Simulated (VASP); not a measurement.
**Si: single point with LDA**

The system is Si.

```
Si
1.0
    -3.30127    3.30127    1.95607
     3.30127   -3.30127    1.95607
     3.30127    3.30127   -1.95607
Si
4
Direct
  0.17884 0.17884 0.35769
  0.82116 0.82116 0.64231
  0.17884 0.82116 0.00000
  0.82116 0.17884 0.00000
```

This cell differs from its parent crystal: strain +0.0250 x Voigt [0, 0, 1, 0, 0, 0].

```yaml
Program: VASP 6.6.1
Task: single point
Functional: LDA
Potentials_or_basis: VASP PAW LDA potentials, release 64 (Si)
Cutoff: 520 eV
k_mesh: 10 × 10 × 10
Occupations: gaussian, width 0.03 eV
Spin: no spin polarisation
```

```
Pressure               : -2.1 GPa
Largest force          : 0.225 eV/Å
Band gap on the k mesh : zero (filled and empty bands touch)
```

Forces on the atoms (eV/Å):
```
Si   0.159  0.159  0.000
Si  -0.159 -0.159  0.000
Si  -0.159  0.159  0.000
Si   0.159 -0.159  0.000
```

Stress tensor (GPa, compression positive):
```
-0.59  0.00  0.00
 0.00 -0.59  0.00
 0.00  0.00 -5.01
```

Levels at points of the mesh, in eV from the Fermi level:
```csv
k point,band 4,band 5,band 6,band 7,band 8,band 9,band 10,band 11,band 12,band 13
"(0.00, 0.00, 0.00)",-5.61,-3.81,-1.64,-1.64,-0.65,1.14,1.45,1.45,2.21,2.21
"(0.50, 0.00, 0.00)",-6.10,-4.38,-3.56,-2.46,-1.38,0.74,2.36,2.95,3.44,4.18
"(0.50, 0.50, 0.00)",-5.00,-2.84,-2.19,-1.84,-1.78,1.28,1.61,1.85,3.99,4.14
"(0.50, 0.50, 0.50)",-5.08,-3.16,-0.31,-0.01,-0.01,-0.01,2.87,3.63,4.16,4.27
```

Wall time 65 s on 1 thread of Intel(R) Xeon(R) 6975P-C (Granite Rapids), with other jobs on the host, peak memory 0.24 GiB.

Caveat: the cell differs from its parent crystal (strain +0.0250 x Voigt [0, 0, 1, 0, 0, 0]); semilocal functionals underestimate gaps, and a narrow one can read as zero.
